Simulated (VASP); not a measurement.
Write the native input for VASP 6.6.1 that does the following.

- Task: single point
- Functional: PBE
- Potentials or basis: VASP PAW PBE potentials, release 64 (Nb_sv, W_sv, C_h)
- Cutoff: 1300 eV
- k mesh: 4 × 4 × 3
- Occupations: gaussian, width 0.2 eV
- Spin: no spin polarisation
- Dipole correction: no
- Further INCAR settings: ALGO = Normal; EDIFF = 1e-06; NBANDS = 44

The structure of Nb3WC4 lies in POSCAR:

```
Nb3WC4
1.0
    4.7015432087      0.0000000000      0.0000000000
   -2.3507716043      4.0716558557      0.0000000000
    0.0000000000      0.0000000000      5.6463308441
Nb W C
3 1 4
Direct
    0.3333333333      0.6666666667      0.5000000000
    0.6666666667      0.3333333333      0.5000000000
    0.0000000000      0.0000000000      0.5000000000
    0.0000000000      0.0000000000      0.0000000000
    0.3333333333      0.6666666667      0.8843202920
    0.6666666667      0.3333333333      0.8843202920
    0.6666666667      0.3333333333      0.1156797080
    0.3333333333      0.6666666667      0.1156797080
```

The cell was generated, and may not be a known phase.

One way to write it, as run:

INCAR

```
SYSTEM = Nb3WC4
PREC = Accurate
ENCUT = 1300
EDIFF = 1E-6
ISMEAR = 0
SIGMA = 0.2
LREAL = .False.
LASPH = .True.
NELM = 120
ALGO = Normal
ISIF = 2
LWAVE = .False.
LCHARG = .True.
GGA = PE
LELF = .True.
LVHAR = .True.
NBANDS = 44
GGA_COMPAT = .False.
```

KPOINTS

```
Automatic mesh
0
Gamma
  4 4 3
  0 0 0
```

Potentials or basis: VASP PAW PBE potentials, release 64 (Nb_sv, W_sv, C_h).

Run with:

```console
$ cat potpaw_PBE.64/Nb_sv/POTCAR potpaw_PBE.64/W_sv/POTCAR potpaw_PBE.64/C_h/POTCAR > POTCAR
$ mpirun -np 1 vasp_std > vasp.out
```

It gave:

| Property | Result |
| --- | --- |
| Pressure | -0.2 GPa |
| Largest force | 0.033 eV/Å |
| Band gap on the k mesh | zero (an odd number of electrons rules out a gap without spin polarisation) |

Caveat: the k points lie up to 0.39 Å⁻¹ apart, too coarse for converged energies and pressures of a metal; spin-orbit coupling is left out, which moves the levels of the heavy elements; an odd number of electrons without spin polarisation forces a metal; a magnetic or distorted state may lie lower.

Run time: 7.3 min on 1 thread of AMD EPYC 7R43 64-Core Processor (Zen 3), on a shared host, peak memory 0.5 GiB.
